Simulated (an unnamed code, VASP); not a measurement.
# Two plane-wave programs on SnO2

```
Sn O
1.0
     4.72013    0.00000    0.00000
     0.00000    4.72063    0.00000
     0.00000    0.00000    3.18882
Sn O
2 4
Cartesian
  2.3498 2.3485 1.5944
  0.0103 -0.0118 0.0000
  1.2162 1.6794 0.0000
  3.6520 0.7687 1.5944
  1.1438 4.0397 1.5944
  3.4282 3.1291 0.0000
```

Change from the starting cell: mode 4 frozen in at -0.269 Å and mode 7 at -0.058 Å (largest displacements).

Alike in both runs: task single point; functional LDA; k mesh 6 × 6 × 8; occupations gaussian, width 0.05 eV; no spin polarisation.

|  | VASP | unnamed code |
| --- | --- | --- |
| version | VASP 6.6.1 | unnamed code |
| potentials or method | VASP PAW LDA potentials, release 64 (Sn_d, O), cutoff 520 eV | scalar-relativistic, plane waves, PAW |
| valence electrons in the cell | 52 | 52 |

VASP gave:

| Item | Value |
| --- | --- |
| gap on the k mesh at the Fermi level (eV) | 1.46 |
| least direct gap on the mesh (eV) | 1.54 |
| pressure (GPa) | -2.3 |
| traceless stress, the component that is largest in VASP (GPa) | -1.23 |
| rms of the force components (eV/Å) | 0.207 |

Q: Which values does the unnamed code return?

A: gap on the k mesh at the Fermi level (eV): 1.44; least direct gap on the mesh (eV): 1.53; pressure (GPa): -3.6; traceless stress, the component that is largest in VASP (GPa): -1.12; rms of the force components (eV/Å): 0.218.

LDA's correlation is that of Perdew and Zunger in VASP and of Perdew and Wang (1992) in the unnamed code. Atom by atom the forces differ by 0.015 eV/Å (rms over components). The unnamed code's warnings: structure snapped to symmetry.

How long it took:

|  | VASP | unnamed code |
| --- | --- | --- |
| wall time | not given | 11 s |
| run on | 1 core | 2 threads |
| processor | Intel Xeon 6975P-C | Intel Xeon Platinum 8375C (Ice Lake) |
| launch command | `mpirun -np 1 vasp_std > vasp.out` | `dft run input.yaml --threads 2 --pin off --max-ram 4096MiB --backend cpu --events-out ev --progress --plain --runs-dir out` |

Each time is that of a single run on a host shared with other jobs, which can slow it. A run may also have computed things that aren't shown. The unnamed code was a development build.
